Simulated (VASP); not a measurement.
Set up this calculation in VASP 6.6.1, as the native input.

| Property | Result |
| --- | --- |
| Task | single point |
| Functional | PBE |
| Potentials or basis | VASP PAW PBE potentials, release 64 (Pa, Te) |
| Cutoff | 520 eV |
| k mesh | 4 × 4 × 4 |
| Occupations | gaussian, width 0.05 eV |
| Spin | collinear spin |
| Starting moments | [1.95, 0.0] μB |
| Hubbard terms | Pa f U = 3.0 eV |
| Dipole correction | no |
| Further INCAR settings | ALGO = Normal; EDIFF = 1e-06; NBANDS = 20 |

The structure of PaTe lies in POSCAR:

```
PaTe
1.0
    0.0000000000      3.5853181525      3.5853181525
    3.5853181525      0.0000000000      3.5853181525
    3.5853181525      3.5853181525      0.0000000000
Pa Te
1 1
Direct
    0.0000000000      0.0000000000      0.0000000000
    0.2500000000      0.2500000000      0.2500000000
```

One way to write it, as run:

INCAR

```
SYSTEM = PaTe
  PREC = Accurate
  ENCUT = 520
  EDIFF = 1E-6
  ISMEAR = 0
  SIGMA = 0.05
  LREAL = .False.
  LASPH = .True.
  NELM = 150
  ALGO = Normal
  ISIF = 2
  LWAVE = .False.
  LCHARG = .False.
  ISPIN = 2
  MAGMOM = 1.95 0
  LORBIT = 11
  LMAXMIX = 6
  LDAU = .True.
  LDAUTYPE = 2
  LDAUL = 3 -1
  LDAUU = 3 0
  LDAUJ = 0 0
  LDAUPRINT = 1
  GGA = PE
  NBANDS = 20
```

KPOINTS

```
regular mesh
0
Gamma
  4 4 4
  0 0 0
```

Potentials or basis: VASP PAW PBE potentials, release 64 (Pa, Te).

Command:

```console
$ cat potpaw_PBE.64/Pa/POTCAR potpaw_PBE.64/Te/POTCAR > POTCAR
$ mpirun -np 1 vasp_std > vasp.out
```

Results of the run:

The pressure is -3.1 GPa. The net moment is 1.75 μB per cell, the site moments are Pa +1.44; Te -0.03 μB and the valence electrons inside the program's atomic spheres are Pa 10.32; Te 3.47.

Caveat: the k points lie up to 0.38 Å⁻¹ apart; the U is typed as a test and isn't derived for this compound.

Run time: 65 s on 1 thread of Intel(R) Xeon(R) Platinum 8488C (Sapphire Rapids), with other jobs on the host, peak memory 0.29 GiB.
